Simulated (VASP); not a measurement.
# ZnO in VASP: notebook

ZnO is run at these levels: PBE+D3(BJ); tasks: single point.

Everything below comes from runs of VASP 6.6.1. Logs are shortened: lines on timing, memory, paths and dates and some standing lists are left out, and cuts for length are marked.

### Step 1. The cell of the first run

The cell holds a slab with vacuum, 4 atoms: a = 3.272 Å, b = 3.272 Å, c = 17.500 Å, α = 90.00°, β = 90.00°, γ = 120.00°.

### Step 2. Single point, PBE+D3(BJ) (layers slid over each other)

File INCAR:

```
SYSTEM = ZnO
PREC     = Accurate       ! precision mode
ENCUT    = 520            ! plane-wave cutoff, eV
EDIFF    = 1E-6           ! SCF threshold, eV
ISMEAR   = 0              ! smearing method
SIGMA    = 0.05           ! smearing width, eV
LREAL    = .FALSE.        ! projectors in reciprocal space
LASPH    = .TRUE.         ! aspherical terms in the spheres
NELM     = 120            ! most SCF steps
ALGO     = Normal         ! electronic algorithm
ISIF     = 2              ! what is computed and relaxed
LWAVE    = .FALSE.        ! write WAVECAR
LCHARG   = .FALSE.        ! write CHGCAR
LDIPOL   = .TRUE.       
IDIPOL   = 3            
DIPOL    = 0.5 0.5 0.377
GGA      = PE             ! functional
IVDW     = 12             ! dispersion correction
NBANDS   = 26             ! bands
GGA_COMPAT= .FALSE.      
NELMDL   = -8
```

File KPOINTS:

```
regular mesh
0
G
  9 9 1
  0 0 0
```

File POSCAR:

```
ZnO
1.0
    3.2718507653      0.0000000000      0.0000000000
   -1.6359253827      2.8335058801      0.0000000000
    0.0000000000      0.0000000000     17.5000000000
Zn O
2 2
Direct
    0.3333333333      0.6666666667      0.2571428571
    0.3333333333      1.1666666667      0.4971428571
    0.6666666667      0.3333333333      0.2571428571
    0.0000000000      1.5000000000      0.4971428571
```

Potentials or basis: VASP PAW PBE potentials, release 64 (Zn, O).

Launch:

```bash
cat potpaw_PBE.64/Zn/POTCAR potpaw_PBE.64/O/POTCAR > POTCAR
mpirun -np 1 vasp_std > vasp.out
```

OUTCAR:

```text
SYSTEM = ZnO
   PREC = Accurate
   ENCUT = 520
   EDIFF = 1E-6
   ISMEAR = 0
   LREAL = .FALSE.
   LASPH = .TRUE.
   NELM = 120
   ISIF = 2
   GGA = PE
   IVDW = 12
   NELMDL = -8
 IVDW          = 12

 ion  position               nearest neighbor table
   1  0.333  0.667  0.257-   3 1.89   3 1.89   3 1.89
   2  0.333  0.167  0.497-   4 1.89   4 1.89   4 1.89
   3  0.667  0.333  0.257-   1 1.89   1 1.89   1 1.89
   4  0.000  0.500  0.497-   2 1.89   2 1.89   2 1.89

  LATTYP: Found a hexagonal cell.
 ALAT       =     3.2718507653
 C/A-ratio  =     5.3486547081

  Lattice vectors:

 A1 = (   3.2718507653,   0.0000000000,   0.0000000000)
 A2 = (  -1.6359253827,   2.8335058801,   0.0000000000)
 A3 = (   0.0000000000,   0.0000000000,  17.5000000000)

Analysis of symmetry for initial positions (statically):
=====================================================================
 Subroutine PRICEL returns:
 Original cell was already a primitive cell.

 Routine SETGRP: Setting up the symmetry group for a
 hexagonal supercell.

 Subroutine GETGRP returns: Found  4 space group operations
 (whereof  2 operations were pure point group operations)
 out of a pool of 24 trial point group operations.

The static configuration has the point symmetry C_1h.
 The point group associated with its full space group is C_2h.

Analysis of symmetry for dynamics (positions and initial velocities):
=====================================================================
 Subroutine PRICEL returns:
 Original cell was already a primitive cell.

 Routine SETGRP: Setting up the symmetry group for a
 hexagonal supercell.

 Subroutine GETGRP returns: Found  4 space group operations
 (whereof  2 operations were pure point group operations)
 out of a pool of 24 trial point group operations.

The dynamic configuration has the point symmetry C_1h.
 The point group associated with its full space group is C_2h.

 Subroutine INISYM returns: Found  4 space group operations
 (whereof  2 operations are pure point group operations),
 and found     1 'primitive' translations

----------------------------------------------------------------------------------------

                                     Primitive cell

  volume of cell :     162.2391

  direct lattice vectors                    reciprocal lattice vectors
     3.271850765  0.000000000  0.000000000     0.305637412  0.176459842  0.000000000
    -1.635925383  2.833505880  0.000000000     0.000000000  0.352919684  0.000000000
     0.000000000  0.000000000 17.500000000     0.000000000  0.000000000  0.057142857

  length of vectors
     3.271850765  3.271850765 17.500000000     0.352919684  0.352919684  0.057142857

  position of ions in fractional coordinates (direct lattice)
     0.333333333  0.666666667  0.257142857
     0.333333333  0.166666667  0.497142857
     0.666666667  0.333333333  0.257142857
     1.000000000  0.500000000  0.497142857

  ion indices of the primitive-cell ions
   primitive index   ion index
                 1           1
                 2           2
                 3           3
                 4           4

----------------------------------------------------------------------------------------

 KPOINTS: regular mesh

Automatic generation of k-mesh.
 Grid dimensions read from file:
 generate k-points for:    9    9    1

 Generating k-lattice:

  Cartesian coordinates                     Fractional coordinates (reciprocal lattice)
     0.033959712  0.019606649  0.000000000     0.111111111 -0.000000000  0.000000000
     0.000000000  0.039213298  0.000000000     0.000000000  0.111111111  0.000000000
     0.000000000  0.000000000  0.057142857     0.000000000  0.000000000  1.000000000

  Length of vectors
     0.039213298  0.039213298  0.057142857

  Shift w.r.t. Gamma in fractional coordinates (k-lattice)
     0.000000000  0.000000000  0.000000000

 Subroutine IBZKPT returns following result:
 ===========================================

 Found     25 irreducible k-points:

 Following reciprocal coordinates:
            Coordinates               Weight
  0.000000  0.000000  0.000000      1.000000
  0.111111  0.000000  0.000000      2.000000
  0.000000  0.111111  0.000000      4.000000
  0.222222 -0.000000  0.000000      2.000000
  0.000000  0.222222  0.000000      4.000000
  0.333333  0.000000  0.000000      2.000000
[... 16 lines left out ...]
 -0.222222 -0.444444  0.000000      4.000000
  0.444444  0.333333  0.000000      4.000000
   k-points           NKPTS =     25   k-points in BZ     NKDIM =     25   number of bands    NBANDS=     26
   number of dos      NEDOS =    301   number of ions     NIONS =      4
   total plane-waves  NPLWV =  80640
   dimension x,y,z NGX =    24 NGY =   24 NGZ =  140
   dimension x,y,z NGXF=    48 NGYF=   48 NGZF=  280
   ions per type =               2   2
   NGX,Y,Z   is equivalent  to a cutoff of  12.19, 12.19, 13.30 a.u.
   NGXF,Y,Z  is equivalent  to a cutoff of  24.39, 24.39, 26.60 a.u.
 SYSTEM =  ZnO
   PREC   = accura    normal or accurate (medium, high low for compatibility)
   ISTART =      0    job   : 0-new  1-cont  2-samecut
   ICHARG =      2    charge: 1-file 2-atom 10-const
   ISPIN  =      1    spin polarized calculation?
   LNONCOLLINEAR =      F non collinear calculations
   LSORBIT =      F    spin-orbit coupling
   LASPH  =      T    aspherical Exc in radial PAW
   ENCUT  =  520.0 eV  38.22 Ry    6.18 a.u.   6.08  6.08 32.54*2*pi/ulx,y,z
   NELM   =    120;   NELMIN=  2; NELMDL= -8     # of ELM steps
   EDIFF  = 0.1E-05   stopping-criterion for ELM
   LREAL  =      F    real-space projection
   EDIFFG = 0.1E-04   stopping-criterion for IOM
   NSW    =      0    number of steps for IOM
   IBRION =     -1    ionic relax: 0-MD 1-quasi-New 2-CG
   NFREE  =      0    steps in history (QN), initial steepest desc. (CG)
   ISIF   =      2    stress and relaxation
   ISYM   =      2    0-nonsym 1-usesym 2-fastsym
   POTIM  = 0.5000    time-step for ionic-motion
   TEBEG  =    0.0;   TEEND  =   0.0 temperature during run
   PSTRESS=    0.0 pullay stress
   NELECT =      36.0000    total number of electrons
   NUPDOWN=      -1.0000    fix difference up-down
   EMIN   =  10.00;   EMAX   =-10.00  energy-range for DOS
   EFERMI =   0.00;   METHOD = LEGACY
   ISMEAR =     0;   SIGMA  =   0.05  broadening in eV -4-tet -1-fermi 0-gaus
   EFERMI_NEDOS =   21; number of points for ismear=-14 and -15
   IALGO  =     38    algorithm
   IMIX   =      4    mixing-type and parameters
     AMIX     =   0.40;   BMIX     =  1.00
     AMIX_MAG =   1.60;   BMIX_MAG =  1.00
  volume/ion in A,a.u.               =      40.56       273.71
  Fermi-wavevector in a.u.,A,eV,Ry     =   0.991114  1.872935 13.365108  0.982308
  Thomas-Fermi vector in A             =   2.122833
   LORBIT       =      0    0 simple, 1 ext, 2 COOP (PROOUT), +10 PAW based schemes
   GGA     = PE    functional components
   LHFCALC =     F    Hartree Fock is set to
   AEXX    =    0.0000 exact exchange contribution
   IVDW    =    12    specifies the selected vdW correction
   LEPSILON=     F    determine dielectric tensor
   LRPA    =     F    only Hartree local field effects (RPA)
 non-spin polarized calculation
 Gauss-broadening in eV      SIGMA  =   0.05
  energy-cutoff  :      520.00
  volume of cell :      162.24
 maximum number of plane-waves:      4400
   NGX = 13   NGY = 13   NGZ = 65

 number of electron      36.0000051 magnetization

 dipolmoment           0.000000      0.000000     -0.000003 electrons x Angstroem

 Free energy of the ion-electron system (eV)
  ---------------------------------------------------
  ext. energy  EPLUGINS =         0.00000000
  ---------------------------------------------------
  free energy    TOTEN  =       -16.96645668 eV

  energy without entropy =      -16.96645668  energy(sigma->0) =      -16.96645668

 E-fermi :  -3.0150     XC(G=0):  -4.2143

 val. band max:       -3.3185857785   @ k =   0.0000   0.0000   0.0000
 cond. band min:      -1.9661424191   @ k =   0.0000   0.0000   0.0000
 fundamental gap:      1.3524433594
 Fermi energy:        -3.0150157611

 k-point     1 :       0.0000    0.0000    0.0000
  band No.  band energies     occupation
      1     -20.8609      2.00000
      2     -20.8509      2.00000
      3      -9.4937      2.00000
      4      -9.4933      2.00000
      5      -9.4928      2.00000
      6      -9.4924      2.00000
[... 18 lines left out ...]
     25       4.0792      0.00000
     26       6.9064      0.00000

 k-point     2 :       0.1111    0.0000    0.0000
  band No.  band energies     occupation
      1     -20.8053      2.00000
      2     -20.7958      2.00000
      3      -9.5178      2.00000
      4      -9.5174      2.00000
      5      -9.4102      2.00000
      6      -9.4089      2.00000
[... 18 lines left out ...]
     25       4.2073      0.00000
     26       6.9988      0.00000

 k-point     3 :       0.0000    0.1111    0.0000
  band No.  band energies     occupation
      1     -20.8053      2.00000
      2     -20.7958      2.00000
      3      -9.5186      2.00000
      4      -9.5165      2.00000
      5      -9.4096      2.00000
      6      -9.4096      2.00000
[... 18 lines left out ...]
     25       4.2078      0.00000
     26       6.9922      0.00000

 k-point     4 :       0.2222   -0.0000    0.0000
  band No.  band energies     occupation
      1     -20.6617      2.00000
      2     -20.6537      2.00000
      3      -9.5397      2.00000
      4      -9.5379      2.00000
      5      -9.1775      2.00000
      6      -9.1760      2.00000
[... 18 lines left out ...]
     25       4.8878      0.00000
     26       7.1305      0.00000
[... 496 lines left out ...]
      1     -20.3342      2.00000
      2     -20.3305      2.00000
      3      -9.1602      2.00000
      4      -9.1595      2.00000
      5      -8.6009      2.00000
      6      -8.5802      2.00000
[... 18 lines left out ...]
     25       5.9605      0.00000
     26       6.6318      0.00000

 k-point    23 :      -0.2222   -0.4444    0.0000
  band No.  band energies     occupation
      1     -20.3347      2.00000
      2     -20.3300      2.00000
      3      -9.1614      2.00000
      4      -9.1581      2.00000
      5      -8.5988      2.00000
      6      -8.5838      2.00000
[... 18 lines left out ...]
     25       6.2565      0.00000
     26       6.5204      0.00000

 k-point    24 :       0.4444    0.3333    0.0000
  band No.  band energies     occupation
      1     -20.3345      2.00000
      2     -20.3302      2.00000
      3      -9.1610      2.00000
      4      -9.1588      2.00000
      5      -8.5989      2.00000
      6      -8.5831      2.00000
[... 18 lines left out ...]
     25       6.1712      0.00000
     26       6.4491      0.00000

 [... further k-points ...]

------------------------ aborting loop because EDIFF is reached ----------------------------------------

 vacuum level on the upper side and lower side of the slab       (xc-potential included)        -0.145        -0.142

 Edisp (eV)   -0.41539

 E8    (eV) :    -0.1605

  FORCE on cell =-STRESS in cart. coord.  units (eV):
  Direction    XX          YY          ZZ          XY          YZ          ZX
  --------------------------------------------------------------------------------------
  -------------------------------------------------------------------------------------
  Total       0.39653     0.40512    -0.38336    -0.00744     0.02959     0.05125
  in kB       3.91587     4.00073    -3.78584    -0.07350     0.29220     0.50610
  external pressure =        1.38 kB  Pullay stress =        0.00 kB

 VOLUME and BASIS-vectors are now :
 -----------------------------------------------------------------------------
  energy-cutoff  :      520.00
  volume of cell :      162.24
      direct lattice vectors                 reciprocal lattice vectors
     3.271850765  0.000000000  0.000000000     0.305637412  0.176459842  0.000000000
    -1.635925383  2.833505880  0.000000000     0.000000000  0.352919684  0.000000000
     0.000000000  0.000000000 17.500000000     0.000000000  0.000000000  0.057142857

 POSITION                                       TOTAL-FORCE (eV/Angst)
 -----------------------------------------------------------------------------------
     -0.00000      1.88900      4.50000        -0.002989     -0.001726      0.070697
      0.81796      0.47225      8.70000         0.002989      0.001726     -0.070697
      1.63593      0.94450      4.50000        -0.009216     -0.005321      0.009312
     -0.81796      1.41675      8.70000         0.009216      0.005321     -0.009312
 -----------------------------------------------------------------------------------
    total drift:                                0.000000      0.000001     -0.000090

  FREE ENERGIE OF THE ION-ELECTRON SYSTEM (eV)
  ---------------------------------------------------
  free  energy   TOTEN  =       -17.3818482428 eV

  energy  without entropy=      -17.3818482428  energy(sigma->0) =      -17.38184824

 vacuum level on the upper side and lower side of the slab         1.750         1.754
```

Run time: 3.7 min. Hardware: 1 thread of Intel Xeon 8259CL, shared host; peak memory 0.32 GiB.

Results:

```yaml
Free_energy: -17.3818 eV
Largest_force: 0.071 eV/Å
Band_gap_on_the_k_mesh: 1.35 eV
Dispersion_energy_per_atom: -0.104 eV
```

Forces on the atoms (eV/Å):
```
Zn  -0.003 -0.002  0.071
Zn   0.003  0.002 -0.071
O   -0.009 -0.005  0.009
O    0.009  0.005 -0.009
```

Caveat: the cell differs from its parent crystal (layers slid over each other).

### Step 3. Single point, PBE+D3(BJ) (layers slid over each other)

File INCAR:

```
SYSTEM = ZnO
PREC = Accurate
ENCUT = 520
EDIFF = 1E-6
ISMEAR = 0
SIGMA = 0.05
LREAL = .False.
LASPH = .True.
NELM = 120
ALGO = Normal
ISIF = 2
LWAVE = .False.
LCHARG = .True.
LDIPOL = .True.
IDIPOL = 3
DIPOL = 0.5 0.5 0.377
GGA = PE
IVDW = 12
LELF = .True.
LVHAR = .True.
LVACPOTAV = .True.
NBANDS = 26
GGA_COMPAT = .False.
NELMDL = -8
```

File KPOINTS:

```
regular mesh
0
Gamma
  9 9 1
  0 0 0
```

File POSCAR:

```
ZnO
1.0
    3.2718507653      0.0000000000      0.0000000000
   -1.6359253827      2.8335058801      0.0000000000
    0.0000000000      0.0000000000     17.5000000000
Zn O
2 2
Direct
    0.3333333333      0.6666666667      0.2571428571
    0.5000000000      1.0000000000      0.4971428571
    0.6666666667      0.3333333333      0.2571428571
    0.1666666667      1.3333333333      0.4971428571
```

Potentials or basis: VASP PAW PBE potentials, release 64 (Zn, O).

Launch:

```bash
cat potpaw_PBE.64/Zn/POTCAR potpaw_PBE.64/O/POTCAR > POTCAR
mpirun -np 1 vasp_std > vasp.out
```

It took 3.6 min on 1 thread of Intel Xeon 8259CL, shared host; peak memory 0.33 GiB.

It converged, with:

```yaml
Free_energy: -17.3827 eV
Largest_force: 0.071 eV/Å
Band_gap_on_the_k_mesh: 1.35 eV
Dispersion_energy_per_atom: -0.104 eV
```

Forces in eV/Å, atoms in the order of the input:
```
Zn   0.000 -0.007  0.071
Zn   0.000  0.007 -0.071
O    0.000 -0.005  0.011
O    0.000  0.005 -0.011
```

Levels at points of the mesh, in eV from the valence-band top:
```
           k point  band 14  band 15  band 16  band 17  band 18  band 19  band 20  band 21  band 22  band 23
(0.00, 0.00, 0.00)    -2.41     0.00     0.00     0.00     0.00     1.35     2.09     4.47     5.12     5.57
```

Caveat: the cell differs from its parent crystal (layers slid over each other).

### Step 4. Single point, PBE+D3(BJ) (layers slid over each other)

File INCAR:

```
PREC     = Accurate       # precision mode
ENCUT    = 520            # plane-wave cutoff, eV
EDIFF    = 1E-6           # SCF threshold, eV
ISMEAR   = 0              # smearing method
SIGMA    = 0.05           # smearing width, eV
LREAL    = F              # projectors in reciprocal space
LASPH    = T              # aspherical terms in the spheres
NELM     = 120            # most SCF steps
ALGO     = Normal         # electronic algorithm
ISIF     = 2              # what is computed and relaxed
LWAVE    = F              # write WAVECAR
LCHARG   = F              # write CHGCAR
LDIPOL   = T            
IDIPOL   = 3            
DIPOL    = 0.5 0.5 0.377
GGA      = PE             # functional
IVDW     = 12             # dispersion correction
NBANDS   = 26             # bands
GGA_COMPAT= F            
NELMDL   = -8
```

File KPOINTS:

```
Automatic mesh
0
Gamma
  9 9 1
```

File POSCAR:

```
ZnO
1.0
    3.2718507653      0.0000000000      0.0000000000
   -1.6359253827      2.8335058801      0.0000000000
    0.0000000000      0.0000000000     17.5000000000
Zn O
2 2
Direct
    0.3333333333      0.6666666667      0.2571428571
    0.6666666667      0.8333333333      0.4971428571
    0.6666666667      0.3333333333      0.2571428571
    0.3333333333      1.1666666667      0.4971428571
```

Launch:

```bash
cat potpaw_PBE.64/Zn/POTCAR potpaw_PBE.64/O/POTCAR > POTCAR
mpirun -np 1 vasp_std > vasp.out
```

Run time: 3.5 min. Hardware: 1 thread of Intel Xeon 8259CL, shared host; peak memory 0.32 GiB.

It converged, with:

| Property | Result |
| --- | --- |
| Free energy | -17.3772 eV |
| Largest force | 0.065 eV/Å |
| Band gap on the k mesh | 1.35 eV |
| Dispersion energy per atom | -0.104 eV |

Forces in eV/Å, atoms in the order of the input:
```
Zn  -0.003 -0.002  0.065
Zn   0.003  0.002 -0.065
O    0.005  0.003  0.005
O   -0.005 -0.003 -0.005
```

Levels at points of the mesh, in eV from the valence-band top:
| k point | band 14 | band 15 | band 16 | band 17 | band 18 | band 19 | band 20 | band 21 | band 22 | band 23 |
| --- | --- | --- | --- | --- | --- | --- | --- | --- | --- | --- |
| (0.00, 0.00, 0.00) | -2.40 | 0.00 | 0.00 | 0.00 | 0.00 | 1.35 | 2.10 | 4.46 | 5.13 | 5.57 |

Caveat: the cell differs from its parent crystal (layers slid over each other).

### Step 5. The runs side by side

```tsv
cell	gap on the mesh (eV)	largest force (eV/Å)
as given, atomic positions A	1.35	0.07
as given, atomic positions B	1.35	0.07
as given, atomic positions C	1.35	0.06
```

Alike in all rows: task single point; level PBE+D3(BJ); potentials or basis VASP PAW PBE potentials, release 64 (Zn, O); no spin polarisation; k mesh 9 × 9 × 1; cutoff (eV) 520; smearing gaussian 0.05 eV.

Absolute energies hang on the potentials; compare differences alone.
